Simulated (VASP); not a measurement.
Input of a VASP 6.6.1 run:

The input INCAR:

```
SYSTEM = PN
ALGO = Normal
EDIFF = 1E-6
ENCUT = 600
GGA = PE
GGA_COMPAT = .FALSE.
ISIF = 2
ISMEAR = 0
IVDW = 12
LASPH = .TRUE.
LCHARG = .FALSE.
LREAL = .FALSE.
LWAVE = .FALSE.
NBANDS = 12
NELM = 120
PREC = Accurate
SIGMA = 0.1
```

KPOINTS

```
k-points
0
G
  20 20 20
  0 0 0
```

Contents of POSCAR:

```
PN
1.0
    2.6429868548      0.0000000000      0.0000000000
    0.0000000000      2.6429868548      0.0000000000
    0.0000000000      0.0000000000      2.6429868548
P N
1 1
Direct
    0.0000000000      0.0000000000      0.0000000000
    0.5000000000      0.5000000000      0.5000000000
```

Potentials or basis: VASP PAW PBE potentials, release 64 (P, N).

Run with:

```console
$ cat potpaw_PBE.64/P/POTCAR potpaw_PBE.64/N/POTCAR > POTCAR
$ mpirun -np 1 vasp_std > vasp.out
```

Problem. Estimate the band gap on the k mesh.

Solution. Zero (bands 5 and 6 overlap by 4.62 eV).

Problem. Predict the pressure.

Solution. -0.4 GPa.

Problem. Predict the dispersion energy per atom.

Solution. -0.357 eV.

The PBE+D3(BJ) single point behind this (2 atoms in its input) took 27 s of wall time on one MPI rank of Intel Xeon 8259CL. The host was shared, so the time is rough.
